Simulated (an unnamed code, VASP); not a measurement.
# Two plane-wave programs on TiAl

```
Ti Al
1.0
     3.17906    0.00000    0.00000
     0.00000    3.17906    0.00000
     0.00000    0.00000    3.17906
Ti Al
1 1
Direct
  0.00000 0.00000 0.00000
  0.50000 0.50000 0.50000
```

Alike in both runs: functional r2SCANh; dispersion D4; k mesh 6 × 6 × 6; occupations methfessel-paxton of order 1, width 0.05 eV; no spin polarisation.

|  | VASP | unnamed code |
| --- | --- | --- |
| version | VASP 6.6.1 | unnamed code |
| potentials or method | VASP PAW PBE potentials, release 64 (Ti_sv, Al) | unnamed-code PAW |
| plane-wave cutoff (eV) | 440 | 500 |
| valence electrons in the cell | 15 | 15 |
| task | single point | atomic charges |

The unnamed code gave:

* gap on the k mesh at the Fermi level (eV): none
* pressure (GPa): -3.0

Problem. Estimate VASP's values.

Solution. gap on the k mesh at the Fermi level (eV): none; pressure (GPa): -3.1.

VASP's potentials were made for PBE, not for r2SCANh. A gap of «none» marks a metal or a gap that the smearing closes.

How long it took:

|  | VASP | unnamed code |
| --- | --- | --- |
| wall time | not given | 45 s |
| run on | 1 core | 1 thread |
| processor | AMD EPYC 9R45 (Zen 5) | Arm Neoverse V2 |
| launch command | `mpirun -np 1 vasp_std > vasp.out` | `dft run input.yaml --threads 1 --pin off --max-ram 2560MiB --backend cpu --events-out ev --progress --plain --runs-dir out` |

Each time is that of a single run on a shared host, so it is rough. A run may also have computed things that aren't shown. The unnamed code was a development build. These times show the scale of the cost.
